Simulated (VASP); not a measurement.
## GaBiSe4: single point with PBE

The system is GaBiSe4.

```
Ga Bi Se
1.0
     2.75760   -4.84744    0.00000
     2.75760    4.84744    0.00000
     0.00000    0.00000    6.04392
Ga Bi Se
1 1 4
Direct
  0.00000 0.00000 0.00000
  0.50000 0.50000 0.50000
  0.62400 0.37600 0.00000
  0.12615 0.87385 0.50000
  0.87385 0.12615 0.50000
  0.37600 0.62400 0.00000
```

The cell was generated, and may not be a known phase.

- Program: VASP 6.6.1
- Task: single point
- Functional: PBE
- Potentials or basis: VASP PAW PBE potentials, release 64 (Ga_d, Bi_d, Se)
- Cutoff: 500 eV
- k mesh: 3 × 3 × 2
- Occupations: gaussian, width 0.15 eV
- Spin: no spin polarisation

```yaml
Pressure: 0.0 GPa
Largest_force: 0.015 eV/Å
Band_gap_on_the_k_mesh: zero (bands 26 and 27 overlap by 0.67 eV)
```

Forces in eV/Å, atoms in the order of the input:
```
Ga   0.000  0.000  0.000
Bi   0.000  0.000  0.000
Se   0.000 -0.007  0.000
Se   0.000  0.015  0.000
Se   0.000 -0.015  0.000
Se   0.000  0.007  0.000
```

Stress tensor (GPa, compression positive):
```
 0.05  0.00  0.00
 0.00  0.10  0.00
 0.00  0.00 -0.24
```

Levels at points of the mesh, in eV from the Fermi level:
| k point | band 22 | band 23 | band 24 | band 25 | band 26 | band 27 | band 28 | band 29 | band 30 | band 31 |
| --- | --- | --- | --- | --- | --- | --- | --- | --- | --- | --- |
| (0.00, 0.00, 0.00) | -2.62 | -2.48 | -1.41 | -1.05 | -0.83 | -0.64 | 0.87 | 2.71 | 3.45 | 4.36 |
| (0.00, 0.00, 0.50) | -2.45 | -2.36 | -1.73 | -1.50 | -1.41 | 0.86 | 0.97 | 1.94 | 3.07 | 3.73 |

It took 55 s on 1 thread of AMD EPYC (Zen 3), on a shared host, peak memory 0.25 GiB.

Caveat: the k points lie up to 0.52 Å⁻¹ apart, too coarse for converged energies and pressures of a metal; spin-orbit coupling is left out, which moves the levels of the heavy elements.
